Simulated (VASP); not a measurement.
Runs of VASP 6.6.1 on TaN. The structure is that of space group Fm-3m (No. 225), or close to it. The cells are those of the table. 

```tsv
task	cell	cutoff (eV)	gap on the mesh (eV)	pressure (GPa)
electric field gradients	a = 3.128, b = 3.128, c = 3.174 Å, angles 59.5, 59.5, 61.0°, 2 atoms	520	none	-13.8
electric field gradients	a = 3.036, b = 3.036, c = 2.989 Å, angles 60.5, 60.5, 59.0°, 2 atoms	520	none	33.0
electric field gradients	a = 3.128 Å, angles 58.0°, 2 atoms	520	none	(a)
single point	a = 3.128, b = 3.128, c = 3.082 Å, angles 60.5, 60.5, 59.0°, 2 atoms	600	none	(b)
single point	a = 3.036, b = 3.036, c = 2.989 Å, angles 60.5, 60.5, 59.0°, 2 atoms	600	none	32.9
```

Alike in all rows: level PBEsol; potentials or basis VASP PAW PBE potentials, release 64 (Ta_pv, N); no spin polarisation; k mesh 9 × 9 × 9; smearing fermi-dirac 0.02 eV.

Q: Estimate the missing entries.

A: (a) 5.8; (b) -4.6.

Caveats: the PAW data sets were made with another functional, which shifts forces and pressure a little; spin-orbit coupling is left out, which moves the levels of the heavy elements; the stress differs along the axes, from 14 to 42 GPa (at least some runs); the stress differs along the axes, from -19 to -3 GPa (at least some runs); the cell stands under pressure (at least some runs); the stress differs along the axes, from -16 to 1 GPa (at least some runs).

A k mesh can miss the band edges, and the runs leave out spin-orbit coupling on Ta.

A gap of «none» marks levels without a gap at the run's occupations.

Cost: 5 timed runs behind this (inputs of 2 atoms) took 11 to 16 s of wall time each (median 12 s), on one MPI rank of AMD EPYC 9R45 (Zen 5). Launch command: `mpirun -np 1 vasp_std > vasp.out`. The hosts were shared with other jobs.
